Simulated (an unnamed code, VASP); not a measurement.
**Two plane-wave programs on CuHgF**

```
Hg F Cu
1.0
     3.80110    0.00000    0.00000
     0.00000    3.80110    0.00000
     0.00000    0.00000    6.30886
Hg F Cu
2 2 2
Cartesian
  0.0000 1.9006 1.3103
  1.9006 0.0000 4.9985
  0.0000 1.9006 4.1159
  1.9006 0.0000 2.1930
  0.0000 0.0000 0.0000
  1.9006 1.9006 0.0000
```

Alike in both runs: task single point; functional LDA; k mesh 5 × 5 × 3; no spin polarisation.

|  | VASP | unnamed code |
| --- | --- | --- |
| version | VASP 6.6.1 | unnamed code |
| potentials or method | VASP PAW LDA potentials, release 64 (Hg, F, Cu), cutoff 600 eV | PAW plane waves |
| occupations | tetrahedron | tetrahedron-uncorrected |
| valence electrons in the cell | 60 | 92 |

The unnamed code gave:

- gap on the k mesh at the Fermi level (eV): 0.90
- pressure (GPa): 14.5
- traceless stress, the component that is largest in VASP (GPa): -0.11
- rms of the force components (eV/Å): 2.032

Problem. What did VASP give for the same quantities?

Solution. gap on the k mesh at the Fermi level (eV): 0.90; pressure (GPa): 16.1; traceless stress, the component that is largest in VASP (GPa): -0.27; rms of the force components (eV/Å): 2.145.

LDA's correlation is that of Perdew and Zunger in VASP and of Perdew and Wang (1992) in the unnamed code. Atom by atom the forces differ by 0.113 eV/Å (rms over components). VASP's potentials hold 60 valence electrons a cell and the unnamed code's 92, so a difference there can come from the potentials and not from the codes. The unnamed code's warnings: band table not solved further.

Spin-orbit coupling is off throughout.

Time and hardware:

- unnamed code: 6.2 s of wall time on 1 thread of an Intel Xeon Platinum 8488C (Sapphire Rapids), started by `dft run input.yaml --threads 1 --pin off --max-ram 2560MiB --backend cpu --events-out ev --progress --plain --runs-dir out`.

Each run was timed once on a host shared with other jobs, which can slow it. A run may also have computed things that aren't shown. The unnamed code was a development build.
